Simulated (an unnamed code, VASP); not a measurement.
## One calculation of Ta5C, two programs

File INCAR:

```
PREC = Accurate
ENCUT = 520
EDIFF = 1E-7
ISMEAR = 0
SIGMA = 0.1
LREAL = False
LASPH = True
NELM = 80
ALGO = Normal
ISIF = 2
LWAVE = False
LCHARG = True
GGA = PE
LELF = True
LVHAR = True
NBANDS = 38
```

The input KPOINTS:

```
regular mesh
0
Gamma
  4 4 4
```

The input POSCAR:

```
Ta5C
1.0
    0.0000000000      3.6953342500      3.6953342500
    3.6953342500      0.0000000000      3.6953342500
    3.6953342500      3.6953342500      0.0000000000
Ta C
5 1
Direct
    0.2500000000      0.2500000000      0.2500000000
    0.1261565700      0.6246144800      0.6246144800
    0.6246144800      0.6246144800      0.6246144800
    0.6246144800      0.6246144800      0.1261565700
    0.6246144800      0.1261565700      0.6246144800
    0.0000000000      0.0000000000      0.0000000000
```

Input for the unnamed code:

```yaml
crystal:
  lattice:
    - [0.0, 3.69533425, 3.69533425]
    - [3.69533425, 0.0, 3.69533425]
    - [3.69533425, 3.69533425, 0.0]
  atoms:
    - { symbol: Ta, position: [0.25, 0.25, 0.25] }
    - { symbol: Ta, position: [0.12615657, 0.62461448, 0.62461448] }
    - { symbol: Ta, position: [0.62461448, 0.62461448, 0.62461448] }
    - { symbol: Ta, position: [0.62461448, 0.62461448, 0.12615657] }
    - { symbol: Ta, position: [0.62461448, 0.12615657, 0.62461448] }
    - { symbol: C, position: [0.0, 0.0, 0.0] }
basis:
  ecutwfc: 420
kpoints:
  mp_grid: { grid: [4, 4, 4] }
hamiltonian:
  xc: pbe
scf:
  occupations: { method: gaussian, width: 0.1 }
  lower_state_search: "off"
output:
  forces: true
  stress: true
  eigenvalues: true
```

Change from the starting cell: species swapped into the Be5Pd type (F-43m, No. 216).

Alike in both runs: task single point; functional PBE; k mesh 4 × 4 × 4; occupations gaussian, width 0.1 eV; no spin polarisation.

|  | VASP | unnamed code |
| --- | --- | --- |
| version | VASP 6.6.1 | unnamed code |
| potentials or method | VASP PAW PBE potentials, release 64 (Ta_pv, C) | scalar-relativistic, plane waves, PAW |
| plane-wave cutoff (eV) | 520 | 420 |
| valence electrons in the cell | 59 | 69 |

```tsv
	VASP	unnamed code	unnamed code less VASP
gap on the k mesh at the Fermi level (eV)	none	none	-
pressure (GPa)	16.9	16.5	-0.36
rms of the force components (eV/Å)	0.345	0.348	+0.0038
```

Atom by atom the forces differ by 0.004 eV/Å (rms over components). A gap of «none» marks a metal or a gap that the smearing closes. VASP's potentials hold 59 valence electrons a cell and the unnamed code's 69, so a difference there can come from the potentials and not from the codes.

The k mesh is coarse, so the values compare programs but aren't converged. Neither program's run includes spin-orbit coupling.

Cost of the runs:

- unnamed code: 4.8 s of wall time on 1 thread of an Intel Xeon at 2.5 GHz (Skylake/Cascade Lake), started by `dft run input.yaml --threads 1 --pin off --max-ram 2560MiB --backend cpu --events-out ev --progress --plain --runs-dir out`.

Each time is that of a single run on a shared host, so it is rough. A run may also have computed things that aren't shown. The unnamed code was a development build. These times show the scale of the cost.
